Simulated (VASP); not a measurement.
# Ce (Fm-3m) in VASP: notebook

Ce is run at these levels: PBE; tasks: single point.

Program: VASP 6.6.1. These are calculated values, not measurements. Logs are shortened: lines on timing, memory, paths and dates and some standing lists are left out, and cuts for length are marked.

**1. The cell of the first run**

It takes space group Fm-3m (No. 225, cubic). Conventional cell: a = 4.625 Å, b = 4.625 Å, c = 4.625 Å, α = 90.00°, β = 90.00°, γ = 90.00°. Ce (site symmetry m-3m) has 12 Ce at 3.27 Å within 4.3 Å.

**2. Single point, PBE (24.73 Å³/atom)**

The input, INCAR:

```
SYSTEM = Ce
ALGO = Normal ; EDIFF = 1E-6
ENCUT = 500 ; GGA = PE
GGA_COMPAT = .False. ; ISIF = 2
ISMEAR = -1 ; LASPH = .True.
LCHARG = .False. ; LMAXMIX = 6
LREAL = .False. ; LWAVE = .False.
NBANDS = 12 ; NELM = 200
PREC = Accurate ; SIGMA = 0.1
```

The input, KPOINTS:

```
k-points
0
Gamma
  15 15 15
  0 0 0
```

The input, POSCAR:

```
Ce
1.0
    0.0000000000      2.3122868845      2.3122868845
    2.3122868845      0.0000000000      2.3122868845
    2.3122868845      2.3122868845      0.0000000000
Ce
1
Direct
    0.0000000000      0.0000000000      0.0000000000
```

Potentials or basis: VASP PAW PBE potentials, release 64 (Ce).

Run with:

```bash
$ cat potpaw_PBE.64/Ce/POTCAR > POTCAR
$ mpirun -np 1 vasp_std > vasp.out
```

OUTCAR:

```text
SYSTEM = Ce
   EDIFF = 1E-6
   ENCUT = 500
   GGA = PE
   ISIF = 2
   ISMEAR = -1
   LASPH = .True.
   LREAL = .False.
   NELM = 200
   PREC = Accurate

 ion  position               nearest neighbor table
   1  0.000  0.000  0.000-

  LATTYP: Found a face centered cubic cell.
 ALAT       =     4.6245737690

  Lattice vectors:

 A1 = (   0.0000000000,   2.3122868845,   2.3122868845)
 A2 = (   2.3122868845,   0.0000000000,   2.3122868845)
 A3 = (   2.3122868845,   2.3122868845,   0.0000000000)

Analysis of symmetry for initial positions (statically):
=====================================================================
 Subroutine PRICEL returns:
 Original cell was already a primitive cell.

 Routine SETGRP: Setting up the symmetry group for a
 face centered cubic supercell.

 Subroutine GETGRP returns: Found 48 space group operations
 (whereof 48 operations were pure point group operations)
 out of a pool of 48 trial point group operations.

The static configuration has the point symmetry O_h .

Analysis of symmetry for dynamics (positions and initial velocities):
=====================================================================
 Subroutine PRICEL returns:
 Original cell was already a primitive cell.

 Routine SETGRP: Setting up the symmetry group for a
 face centered cubic supercell.

 Subroutine GETGRP returns: Found 48 space group operations
 (whereof 48 operations were pure point group operations)
 out of a pool of 48 trial point group operations.

The dynamic configuration has the point symmetry O_h .

 Subroutine INISYM returns: Found 48 space group operations
 (whereof 48 operations are pure point group operations),
 and found     1 'primitive' translations

----------------------------------------------------------------------------------------

                                     Primitive cell

  volume of cell :      24.7261

  direct lattice vectors                    reciprocal lattice vectors
     0.000000000  2.312286885  2.312286885    -0.216236144  0.216236144  0.216236144
     2.312286885  0.000000000  2.312286885     0.216236144 -0.216236144  0.216236144
     2.312286885  2.312286885  0.000000000     0.216236144  0.216236144 -0.216236144

  length of vectors
     3.270067472  3.270067472  3.270067472     0.374531988  0.374531988  0.374531988

  position of ions in fractional coordinates (direct lattice)
     0.000000000  0.000000000  0.000000000

  ion indices of the primitive-cell ions
   primitive index   ion index
                 1           1

----------------------------------------------------------------------------------------

 KPOINTS: k-points

Automatic generation of k-mesh.
 Grid dimensions read from file:
 generate k-points for:   15   15   15

 Generating k-lattice:

  Cartesian coordinates                     Fractional coordinates (reciprocal lattice)
    -0.014415743  0.014415743  0.014415743     0.066666667  0.000000000  0.000000000
     0.014415743 -0.014415743  0.014415743     0.000000000  0.066666667  0.000000000
     0.014415743  0.014415743 -0.014415743     0.000000000  0.000000000  0.066666667

  Length of vectors
     0.024968799  0.024968799  0.024968799

  Shift w.r.t. Gamma in fractional coordinates (k-lattice)
     0.000000000  0.000000000  0.000000000

 Subroutine IBZKPT returns following result:
 ===========================================

 Found    120 irreducible k-points:

 Following reciprocal coordinates:
            Coordinates               Weight
  0.000000  0.000000  0.000000      1.000000
  0.066667  0.000000  0.000000      8.000000
  0.133333  0.000000  0.000000      8.000000
  0.200000  0.000000  0.000000      8.000000
  0.266667  0.000000  0.000000      8.000000
  0.333333  0.000000  0.000000      8.000000
[... 16 lines left out ...]
  0.133333  0.133333  0.000000      6.000000
  0.200000  0.133333  0.000000     24.000000
 [... further k-points ...]
   k-points           NKPTS =    120   k-points in BZ     NKDIM =    120   number of bands    NBANDS=     12
   number of dos      NEDOS =    301   number of ions     NIONS =      1
   total plane-waves  NPLWV =  13824
   dimension x,y,z NGX =    24 NGY =   24 NGZ =   24
   dimension x,y,z NGXF=    48 NGYF=   48 NGZF=   48
   ions per type =               1
   NGX,Y,Z   is equivalent  to a cutoff of  12.20, 12.20, 12.20 a.u.
   NGXF,Y,Z  is equivalent  to a cutoff of  24.40, 24.40, 24.40 a.u.
 SYSTEM =  Ce
   PREC   = accura    normal or accurate (medium, high low for compatibility)
   ISTART =      0    job   : 0-new  1-cont  2-samecut
   ICHARG =      2    charge: 1-file 2-atom 10-const
   ISPIN  =      1    spin polarized calculation?
   LNONCOLLINEAR =      F non collinear calculations
   LSORBIT =      F    spin-orbit coupling
   LASPH  =      T    aspherical Exc in radial PAW
   ENCUT  =  500.0 eV  36.75 Ry    6.06 a.u.   5.96  5.96  5.96*2*pi/ulx,y,z
   NELM   =    200;   NELMIN=  2; NELMDL= -5     # of ELM steps
[... 62 lines left out ...]
      7      10.6462      0.02477
      8      10.6462      0.02477
      9      10.6462      0.02477
     10      11.5086      0.00000
     11      11.5086      0.00000
     12      11.5086      0.00000

 k-point     2 :       0.0667    0.0000    0.0000
  band No.  band energies     occupation
      1     -24.6131      2.00000
      2      -5.6583      2.00000
      3      -5.4970      2.00000
      4      -5.4970      2.00000
      5       7.7571      2.00000
      6       9.8884      1.92165
      7      10.6252      0.03048
      8      10.6537      0.02301
      9      10.6537      0.02301
     10      11.3418      0.00002
     11      11.3418      0.00002
     12      11.5097      0.00000

 k-point     3 :       0.1333    0.0000    0.0000
  band No.  band energies     occupation
      1     -24.5373      2.00000
      2      -6.1441      2.00000
      3      -5.5520      2.00000
      4      -5.5520      2.00000
      5       8.2866      2.00000
      6       9.7809      1.97255
      7      10.5647      0.05513
      8      10.6765      0.01836
      9      10.6765      0.01836
     10      11.1399      0.00018
     11      11.1399      0.00018
     12      11.5130      0.00000

 k-point     4 :       0.2000    0.0000    0.0000
  band No.  band energies     occupation
      1     -24.4228      2.00000
      2      -6.8041      2.00000
      3      -5.6315      2.00000
      4      -5.6315      2.00000
      5       8.6240      2.00000
      6       9.9976      1.78327
      7      10.4775      0.12691
      8      10.7147      0.01257
      9      10.7147      0.01257
     10      11.0001      0.00073
     11      11.0001      0.00073
     12      11.5177      0.00000

 k-point     5 :       0.2667    0.0000    0.0000
  band No.  band energies     occupation
      1     -24.2862      2.00000
      2      -7.5007      2.00000
      3      -5.7205      2.00000
      4      -5.7205      2.00000
      5       8.5173      2.00000
      6      10.3092      0.53459
      7      10.5856      0.04496
      8      10.7586      0.00812
      9      10.7586      0.00812
     10      10.9302      0.00146
     11      10.9302      0.00146
     12      11.5231      0.00000
[... 228 lines left out ...]
      1     -24.4813      2.00000
      2      -6.4088      2.00000
      3      -5.7179      2.00000
      4      -5.5395      2.00000
      5       8.6429      2.00000
      6       9.7076      1.98671
      7      10.4894      0.11353
      8      10.6752      0.01859
      9      10.7362      0.01015
     10      11.0453      0.00046
     11      11.1085      0.00025
     12      11.4780      0.00001

 k-point    22 :      -0.0667    0.0667    0.0000
  band No.  band energies     occupation
      1     -24.5703      2.00000
      2      -5.9003      2.00000
      3      -5.5991      2.00000
      4      -5.4979      2.00000
      5       8.0958      2.00000
      6       9.7875      1.97069
      7      10.5773      0.04877
      8      10.6557      0.02255
      9      10.6887      0.01627
     10      11.2075      0.00009
     11      11.2288      0.00007
     12      11.4887      0.00001

 k-point    23 :       0.1333    0.1333    0.0000
  band No.  band energies     occupation
      1     -24.5030      2.00000
      2      -6.1138      2.00000
      3      -5.7016      2.00000
      4      -5.7016      2.00000
      5       8.5961      2.00000
      6       9.5546      1.99711
      7      10.4535      0.15868
      8      10.7263      0.01119
      9      10.7263      0.01119
     10      11.1630      0.00014
     11      11.1630      0.00014
     12      11.3487      0.00002

 k-point    24 :       0.2000    0.1333    0.0000
  band No.  band energies     occupation
      1     -24.4179      2.00000
      2      -6.5444      2.00000
      3      -5.8096      2.00000
      4      -5.7788      2.00000
      5       9.0351      1.99998
      6       9.4115      1.99931
      7      10.3733      0.32223
      8      10.7693      0.00730
      9      10.7723      0.00709
     10      11.0729      0.00035
     11      11.0834      0.00032
     12      11.3152      0.00003

 [... further k-points ...]

------------------------ aborting loop because EDIFF is reached ----------------------------------------

  FORCE on cell =-STRESS in cart. coord.  units (eV):
  Direction    XX          YY          ZZ          XY          YZ          ZX
  --------------------------------------------------------------------------------------
  -------------------------------------------------------------------------------------
  Total        0.4785221      0.4785221      0.4785221      0.0000000      0.0000000     -0.0000000
  in kB       31.0068367     31.0068367     31.0068367      0.0000000      0.0000000     -0.0000000
  external PRESSURE =      31.0068367 kB  Pullay stress =       0.0000000 kB

 VOLUME and BASIS-vectors are now :
 -----------------------------------------------------------------------------
  energy-cutoff  :      500.00
  volume of cell :       24.73
      direct lattice vectors                 reciprocal lattice vectors
     0.000000000  2.312286885  2.312286885    -0.216236144  0.216236144  0.216236144
     2.312286885  0.000000000  2.312286885     0.216236144 -0.216236144  0.216236144
     2.312286885  2.312286885  0.000000000     0.216236144  0.216236144 -0.216236144

 POSITION                                       TOTAL-FORCE (eV/Angst)
 -----------------------------------------------------------------------------------
      0.00000      0.00000      0.00000         0.000000      0.000000      0.000000
 -----------------------------------------------------------------------------------
    total drift:                                0.000000     -0.000000      0.000000

  FREE ENERGIE OF THE ION-ELECTRON SYSTEM (eV)
  ---------------------------------------------------
  free  energy   TOTEN  =        -5.9529633704 eV

  energy  without entropy=       -5.8707364699  energy(sigma->0) =       -5.91184992
```

Wall time 40 s (1 thread of Intel Xeon 8481C, shared host); peak memory 0.17 GiB.

What came out:

| Quantity | Value |
| --- | --- |
| Free energy | -5.9530 eV |
| Pressure | 3.1 GPa |
| Band gap on the k mesh | zero (bands 6 and 7 overlap by 0.40 eV) |

Levels at points of the mesh, in eV from the Fermi level:
```csv
k point,band 2,band 3,band 4,band 5,band 6,band 7,band 8,band 9,band 10,band 11
"(0.00, 0.00, 0.00)",-15.69,-15.69,-15.69,-2.67,-0.25,0.44,0.44,0.44,1.30,1.30
```

Caveat: the cell stands under pressure; spin-orbit coupling is left out, which moves the levels of the heavy elements; semilocal functionals describe open f shells poorly, which spoils levels, moments and volumes. Spin polarisation is off, so any magnetic state and its effect on volume and gap are missing.

**3. Single point, PBE**

This run uses another cell than the first one, of 26.88 Å³/atom.

The input, INCAR:

```
SYSTEM = Ce
  PREC = Accurate
  ENCUT = 500
  EDIFF = 1E-6
  ISMEAR = 1
  SIGMA = 0.3
  LREAL = .FALSE.
  LASPH = .TRUE.
  NELM = 200
  ALGO = Normal
  ISIF = 2
  LWAVE = .FALSE.
  LCHARG = .FALSE.
  GGA = PE
  NBANDS = 12
  GGA_COMPAT = .FALSE.
  LMAXMIX = 6
```

The input, KPOINTS:

```
regular mesh
0
G
  11 11 11
  0 0 0
```

The input, POSCAR:

```
Ce
1.0
    0.0000000000      2.3774557595      2.3774557595
    2.3774557595      0.0000000000      2.3774557595
    2.3774557595      2.3774557595      0.0000000000
Ce
1
Direct
    0.0000000000      0.0000000000      0.0000000000
```

Potentials or basis: VASP PAW PBE potentials, release 64 (Ce).

Run with:

```bash
$ cat potpaw_PBE.64/Ce/POTCAR > POTCAR
$ mpirun -np 1 vasp_std > vasp.out
```

It took 30 s on 1 thread of Intel Xeon (Emerald Rapids), shared host; peak memory 0.18 GiB.

The run converged. Its results:

```yaml
Free_energy: -5.9180 eV
Pressure: -1.2 GPa
Band_gap_on_the_k_mesh: zero (bands 6 and 7 overlap by 0.32 eV)
```

Levels at points of the mesh, in eV from the Fermi level:
| k point | band 4 | band 5 | band 6 | band 7 | band 8 | band 9 |
| --- | --- | --- | --- | --- | --- | --- |
| (0.00, 0.00, 0.00) | -15.99 | -2.91 | -0.23 | 0.34 | 0.34 | 0.34 |

Caveat: spin-orbit coupling is left out, which moves the levels of the heavy elements; semilocal functionals describe open f shells poorly, which spoils levels, moments and volumes.

**4. Single point, PBE, collinear spin, ferromagnetic start**

This run uses another cell than the first one, of 26.56 Å³/atom.

The input, INCAR:

```
PREC = Accurate
ENCUT = 500
EDIFF = 1E-6
ISMEAR = 0
SIGMA = 0.6
LREAL = False
LASPH = True
NELM = 200
ALGO = Normal
ISIF = 2
LWAVE = False
LCHARG = False
ISPIN = 2
MAGMOM = 1
LORBIT = 11
LMAXMIX = 6
GGA = PE
NBANDS = 16
GGA_COMPAT = False
```

The input, KPOINTS:

```
Automatic mesh
0
Gamma
  11 11 11
```

The input, POSCAR:

```
Ce
1.0
    0.0000000000      2.3680617045      2.3680617045
    2.3680617045      0.0000000000      2.3680617045
    2.3680617045      2.3680617045      0.0000000000
Ce
1
Direct
    0.0000000000      0.0000000000      0.0000000000
```

Run with:

```bash
$ cat potpaw_PBE.64/Ce/POTCAR > POTCAR
$ mpirun -np 1 vasp_std > vasp.out
```

Run time: 47 s. Hardware: 1 thread of Intel Xeon 8481C, shared host; peak memory 0.18 GiB.

It converged, with:

* Free energy: -6.2034 eV
* Pressure: 2.7 GPa
* Band gap on the k mesh: zero (filled and empty bands overlap)
* Net moment: 0.00 μB per cell
* Valence electrons inside the program's atomic spheres: Ce 9.94

Levels at points of the mesh, in eV from the Fermi level:
Spin up:
```tsv
k point	band 2	band 3	band 4	band 5	band 6	band 7	band 8	band 9	band 10	band 11
(0.00, 0.00, 0.00)	-15.86	-15.86	-15.86	-2.90	0.01	0.61	0.61	0.61	1.38	1.38
```
Spin down:
| k point | band 4 | band 5 | band 6 | band 7 | band 8 | band 9 |
| --- | --- | --- | --- | --- | --- | --- |
| (0.00, 0.00, 0.00) | -15.86 | -2.90 | 0.00 | 0.61 | 0.61 | 0.61 |

Caveat: the magnetic or orbital state may not be the lowest; so wide a smearing shifts energies and pressures; the moments typed at the start vanished in this run; spin-orbit coupling is left out, which moves the levels of the heavy elements; semilocal functionals describe open f shells poorly, which spoils levels, moments and volumes. The state reached can hang on the start; a lower one may exist.

**5. Single point, PBE, collinear spin, ferromagnetic start**

This run uses another cell than the first one, of 26.56 Å³/atom.

The input, INCAR:

```
SYSTEM = Ce
PREC = Accurate
ENCUT = 500
EDIFF = 1E-6
ISMEAR = 1
SIGMA = 0.2
LREAL = .FALSE.
LASPH = .TRUE.
NELM = 200
ALGO = Normal
ISIF = 2
LWAVE = .FALSE.
LCHARG = .TRUE.
ISPIN = 2
MAGMOM = 1
LORBIT = 11
LMAXMIX = 6
GGA = PE
LELF = .TRUE.
LVHAR = .TRUE.
NBANDS = 16
GGA_COMPAT = .FALSE.
```

The input, KPOINTS:

```
regular mesh
0
G
  11 11 11
  0 0 0
```

POSCAR is that of step 4.

Run with:

```bash
$ cat potpaw_PBE.64/Ce/POTCAR > POTCAR
$ mpirun -np 1 vasp_std > vasp.out
```

Run time: 34 s. Hardware: 1 thread of Intel Xeon (Emerald Rapids), shared host; peak memory 0.18 GiB.

Results (log left out):

```
Free energy                                           : -5.9310 eV
Pressure                                              : -0.4 GPa
Band gap on the k mesh                                : zero (filled and empty bands overlap)
Net moment                                            : 0.00 μB per cell
Valence electrons inside the program's atomic spheres : Ce 9.92
```

Levels at points of the mesh, in eV from the Fermi level:
Spin up:
```tsv
k point	band 2	band 3	band 4	band 5	band 6	band 7	band 8	band 9	band 10	band 11
(0.00, 0.00, 0.00)	-15.94	-15.94	-15.94	-2.87	-0.22	0.37	0.37	0.37	1.12	1.12
```
Spin down:
| k point | band 4 | band 5 | band 6 | band 7 | band 8 | band 9 |
| --- | --- | --- | --- | --- | --- | --- |
| (0.00, 0.00, 0.00) | -15.94 | -2.87 | -0.22 | 0.37 | 0.37 | 0.37 |

Caveat: the magnetic or orbital state may not be the lowest; the moments typed at the start vanished in this run; spin-orbit coupling is left out, which moves the levels of the heavy elements; semilocal functionals describe open f shells poorly, which spoils levels, moments and volumes. The state reached can hang on the start; a lower one may exist.

**6. The runs side by side**

| spin | cell | k mesh | smearing | gap on the mesh (eV) | pressure (GPa) | moment (μB) |
| --- | --- | --- | --- | --- | --- | --- |
| off | a = 3.270 Å, angles 60.0°, 1 atom | 15 × 15 × 15 | fermi-dirac 0.1 eV | none | 3.1 | - |
| off | a = 3.362 Å, angles 60.0°, 1 atom | 11 × 11 × 11 | methfessel-paxton 0.3 eV | none | -1.2 | - |
| collinear, ferromagnetic start | a = 3.349 Å, angles 60.0°, 1 atom | 11 × 11 × 11 | gaussian 0.6 eV | none | 2.7 | 0.00 |
| collinear, ferromagnetic start | a = 3.349 Å, angles 60.0°, 1 atom | 11 × 11 × 11 | methfessel-paxton 0.2 eV | none | -0.4 | 0.00 |

Alike in all rows: task single point; level PBE; potentials or basis VASP PAW PBE potentials, release 64 (Ce); cutoff (eV) 500.

Caveats: spin-orbit coupling is left out, which moves the levels of the heavy elements; semilocal functionals describe open f shells poorly, which spoils levels, moments and volumes; the magnetic or orbital state may not be the lowest (at least some runs); the moments typed at the start vanished in this run (at least some runs); the cell stands under pressure (at least some runs); so wide a smearing shifts energies and pressures (at least some runs).

Absolute energies hang on the potentials; compare differences alone.
